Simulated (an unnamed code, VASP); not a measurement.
## Os3N: VASP beside the unnamed code

```
CELL_PARAMETERS angstrom
6.79334 0.00000 0.00000
-3.39667 5.88321 0.00000
0.00000 0.00000 2.68500
ATOMIC_POSITIONS crystal
Os 0.80981 0.61961 0.25000
Os 0.19019 0.80981 0.75000
Os 0.38039 0.19019 0.25000
Os 0.19019 0.38039 0.75000
Os 0.80981 0.19019 0.25000
Os 0.61961 0.80981 0.75000
N 0.33333 0.66667 0.25000
N 0.66667 0.33333 0.75000
```

Alike in both runs: functional PBE; k mesh 3 × 3 × 6; occupations gaussian, width 0.1 eV; no spin polarisation.

The unnamed code relaxed the structure, and its values are those at the end. VASP's run is a single point on that final structure, the one shown.

|  | VASP | unnamed code |
| --- | --- | --- |
| version | VASP 6.6.1 | unnamed code |
| potentials or method | VASP PAW PBE potentials, release 64 (Os, N) | scalar-relativistic, plane waves, PAW |
| plane-wave cutoff (eV) | 520 | 420 |
| valence electrons in the cell | 58 | 106 |

```tsv
	VASP	unnamed code	unnamed code less VASP
gap on the k mesh at the Fermi level (eV)	none	none	-
pressure (GPa)	0.5	-0.1	-0.61
rms of the force components (eV/Å)	0.064	0.003	-0.0609
```

A gap of «none» marks a metal or a gap that the smearing closes. With one functional, cell and mesh, what is left measures potentials, basis and numerics. VASP's potentials hold 58 valence electrons a cell and the unnamed code's 106, so a difference there can come from the potentials and not from the codes.

The k mesh is coarse, so the values compare programs but aren't converged. Spin-orbit coupling is off throughout.

Cost of the runs:

- unnamed code: 22 s of wall time on 1 thread of an Arm Neoverse V2, started by `dft run input.yaml --threads 1 --pin off --max-ram 2560MiB --backend cpu --events-out ev --progress --plain --runs-dir out`.

Each run was timed once on a host shared with other jobs, which can slow it. The unnamed code's time covers its whole relaxation, of 5 steps. The unnamed code was a development build.
